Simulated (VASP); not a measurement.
A run of VASP 6.6.1 is set up as follows.

INCAR

```
  PREC = Accurate
  ENCUT = 520
  EDIFF = 1E-8
  ISMEAR = -1
  SIGMA = 0.08
  LREAL = F
  LASPH = T
  NELM = 80
  ALGO = Normal
  ISIF = 2
  LWAVE = F
  LCHARG = F
  GGA = CA
  LEFG = T
  NBANDS = 26
```

Contents of KPOINTS:

```
Automatic mesh
0
Gamma
  15 15 15
```

File POSCAR:

```
NbAs
1.0
   -1.7025248434      1.7025248434      5.7610714056
    1.7025248434     -1.7025248434      5.7610714056
    1.7025248434      1.7025248434     -5.7610714056
Nb As
2 2
Direct
    0.7500000000      0.7500000000      0.0000000000
    0.5000000000      0.0000000000      0.5000000000
    0.1660000000      0.1660000000      0.0000000000
    0.9160000000      0.4160000000      0.5000000000
```

Potentials or basis: VASP PAW LDA potentials, release 64 (Nb_sv, As).

Launch:

```sh
$ cat potpaw_LDA.64/Nb_sv/POTCAR potpaw_LDA.64/As/POTCAR > POTCAR
$ mpirun -np 1 vasp_std > vasp.out
```

Q: Estimate the pressure.

A: 2.1 GPa.

Q: What does it give for the band gap on the k mesh?

A: Zero (bands 18 and 19 overlap by 0.06 eV).

Q: What does it give for the largest force?

A: 0.330 eV/Å.

Stress tensor (GPa, compression positive):
```
1.92 0.00 0.00
0.00 1.92 0.00
0.00 0.00 2.53
```

Caveat: without QUAD_EFG the Cq values of the log hold for a quadrupole moment of 1 mb, not for the nuclei.

Cost: the VASP run behind this (4 atoms in its input) took 34 min (wall time) on one MPI rank of Intel Xeon 8481C. The host was shared, so the time is rough.
